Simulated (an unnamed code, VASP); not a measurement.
**One calculation of CoW3, two programs**

```
Co W
1.0
     3.70425    0.00000    0.00000
     0.00000    3.70425    0.00000
     0.00000    0.00000    3.99669
Co W
1 3
Direct
  0.00000 0.00000 0.00000
  0.00000 0.50000 0.50000
  0.50000 0.00000 0.50000
  0.50000 0.50000 0.00000
```

Change from the starting cell: strain -0.050 along x and y, +0.025 along z, atoms carried along.

Alike in both runs: task single point; functional PBE; k mesh 12 × 12 × 12; occupations gaussian, width 0.15 eV; no spin polarisation.

|  | VASP | unnamed code |
| --- | --- | --- |
| version | VASP 6.6.1 | unnamed code |
| potentials or method | VASP PAW PBE potentials, release 64 (Co, W_sv) | scalar-relativistic, plane waves, PAW |
| plane-wave cutoff (eV) | 520 | 420 |
| valence electrons in the cell | 51 | 59 |

The unnamed code gave:

```
gap on the k mesh at the Fermi level (eV)                     : none
pressure (GPa)                                                : 25.8
traceless stress, the component that is largest in VASP (GPa) : -3.44
```

Question: Which values does VASP return?

Answer: gap on the k mesh at the Fermi level (eV): none; pressure (GPa): 26.4; traceless stress, the component that is largest in VASP (GPa): -3.32.

A gap of «none» marks a metal or a gap that the smearing closes. VASP's potentials hold 51 valence electrons a cell and the unnamed code's 59, so a difference there can come from the potentials and not from the codes.

Neither program's run includes spin-orbit coupling.

Time and hardware:

|  | VASP | unnamed code |
| --- | --- | --- |
| wall time | not given | 23 s |
| run on | 1 core | 2 threads |
| processor | AMD EPYC 7R43 (Zen 3) | Intel Xeon at 2.5 GHz (Skylake/Cascade Lake) |
| launch command | `mpirun -np 1 vasp_std > vasp.out` | `dft run input.yaml --threads 2 --pin off --max-ram 5120MiB --backend cpu --events-out ev --progress --plain --runs-dir out` |

Each run was timed once on a host shared with other jobs, which can slow it. A time includes anything else that the run computed. The unnamed code was a development build.
